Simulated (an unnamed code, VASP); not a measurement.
# Two plane-wave programs on WS2

The input INCAR:

```
SYSTEM = WS2
ALGO = Normal ; EDIFF = 1E-6
ENCUT = 520 ; GGA = PE
ISIF = 2 ; ISMEAR = 0
ISPIN = 2 ; LASPH = .TRUE.
LCHARG = .FALSE. ; LDAU = .TRUE.
LDAUJ = 0 0 ; LDAUL = 2 -1
LDAUPRINT = 1 ; LDAUTYPE = 2
LDAUU = 4 0 ; LMAXMIX = 4
LORBIT = 11 ; LREAL = .FALSE.
LWAVE = .FALSE. ; MAGMOM = 0 0 0 0 0 0
NBANDS = 39 ; NELM = 150
PREC = Accurate ; SIGMA = 0.05
```

The input KPOINTS:

```
k-points
0
G
  7 7 2
  0 0 0
```

POSCAR

```
WS2
1.0
    3.1799994900      0.0000000000      0.0000000000
   -1.5899997400      2.7539603400      0.0000000000
    0.0000000000      0.0000000000     12.4999993200
W S
2 4
Direct
    0.3333333333      0.6666666667      0.2500000000
    0.6666666667      0.3333333333      0.7500000000
    0.3333333333      0.6666666667      0.6200000000
    0.6666666667      0.3333333333      0.1200000000
    0.3333333333      0.6666666667      0.8800000000
    0.6666666667      0.3333333333      0.3800000000
```

Input for the unnamed code:

```yaml
crystal:
  lattice:
    - [3.17999949, 0.0, 0.0]
    - [-1.58999974, 2.75396034, 0.0]
    - [0.0, 0.0, 12.49999932]
  atoms:
    - { symbol: W, position: [0.3333333333, 0.6666666667, 0.25], spin: 2.0 }
    - { symbol: W, position: [0.6666666667, 0.3333333333, 0.75], spin: -2.0 }
    - { symbol: S, position: [0.3333333333, 0.6666666667, 0.62] }
    - { symbol: S, position: [0.6666666667, 0.3333333333, 0.12] }
    - { symbol: S, position: [0.3333333333, 0.6666666667, 0.88] }
    - { symbol: S, position: [0.6666666667, 0.3333333333, 0.38] }
basis:
  ecutwfc: 420
  ecutrho_ratio: 4
kpoints:
  mp_grid: { grid: [7, 7, 2] }
hamiltonian:
  xc: pbe
  hubbard:
    sites:
      - { site: 0, l: d, u_eff: 4.0, starting_ns: [{ spin: up, occupation_matrix: s0up }, { spin: down, occupation_matrix: s0down }] }
      - { site: 1, l: d, u_eff: 4.0, starting_ns: [{ spin: up, occupation_matrix: s1up }, { spin: down, occupation_matrix: s1down }] }
    occupation_matrices:
      s0up:
        matrix:
          - [0.97, 0.0, 0.0, 0.0, 0.0]
          - [0.0, 0.02, 0.0, 0.0, 0.0]
          - [0.0, 0.0, 0.02, 0.0, 0.0]
          - [0.0, 0.0, 0.0, 0.02, 0.0]
          - [0.0, 0.0, 0.0, 0.0, 0.97]
      s0down:
        matrix:
          - [0.02, 0.0, 0.0, 0.0, 0.0]
          - [0.0, 0.02, 0.0, 0.0, 0.0]
          - [0.0, 0.0, 0.02, 0.0, 0.0]
          - [0.0, 0.0, 0.0, 0.02, 0.0]
          - [0.0, 0.0, 0.0, 0.0, 0.02]
      s1up:
        matrix:
          - [0.02, 0.0, 0.0, 0.0, 0.0]
          - [0.0, 0.02, 0.0, 0.0, 0.0]
          - [0.0, 0.0, 0.02, 0.0, 0.0]
          - [0.0, 0.0, 0.0, 0.02, 0.0]
          - [0.0, 0.0, 0.0, 0.0, 0.02]
      s1down:
        matrix:
          - [0.97, 0.0, 0.0, 0.0, 0.0]
          - [0.0, 0.02, 0.0, 0.0, 0.0]
          - [0.0, 0.0, 0.02, 0.0, 0.0]
          - [0.0, 0.0, 0.0, 0.02, 0.0]
          - [0.0, 0.0, 0.0, 0.0, 0.97]
    ns_hold: { iters: 10 }
scf:
  occupations: { method: gaussian, width: 0.05 }
  lower_state_search: "off"
  max_iter: 150
output:
  forces: true
  stress: true
  eigenvalues: true
  populations: true
  hubbard: { sites: [{ site: 0, l: d }, { site: 1, l: d }] }
  write_density: true
  write_potential: true
  elf: true
  volumetric_format: npy
magnetization:
  spin_polarized: true
```

Alike in both runs: task single point; functional PBE; k mesh 7 × 7 × 2; occupations gaussian, width 0.05 eV; collinear spin; Hubbard terms W d U = 4.0 eV.

```csv
,VASP,unnamed code
version,VASP 6.6.1,unnamed code
potentials or method,"VASP PAW PBE potentials, release 64 (W_sv, S)","scalar-relativistic, plane waves, PAW"
plane-wave cutoff (eV),520,420
valence electrons in the cell,52,52
```

|  | VASP | unnamed code | unnamed code less VASP |
| --- | --- | --- | --- |
| gap on the k mesh at the Fermi level (eV) | 1.11 | 1.22 | +0.107 |
| least direct gap on the mesh (eV) | 2.25 | 2.14 | -0.114 |
| pressure (GPa) | -0.6 | -3.3 | -2.72 |
| traceless stress, the component that is largest in VASP (GPa) | -3.05 | -3.52 | -0.466 |
| rms of the force components (eV/Å) | 0.334 | 0.490 | +0.1556 |

The programs project onto different local orbitals, so the same U acts differently, and such runs can settle in different states. Atom by atom the forces differ by 0.156 eV/Å (rms over components). The unnamed code's warnings: seeded moment not kept, specified occupation not kept, symmetry narrowed by occupation matrices.

Spin-orbit coupling is off throughout.

Cost of the runs:

- unnamed code: 27 s of wall time on 4 threads of an Arm Neoverse V1, started by `dft run input.yaml --threads 4 --pin off --max-ram 6144MiB --backend cpu --events-out ev --progress --plain --runs-dir out`.

Each run was timed once on a shared host, so it is rough. A time includes anything else that the run computed. The unnamed code was a development build.
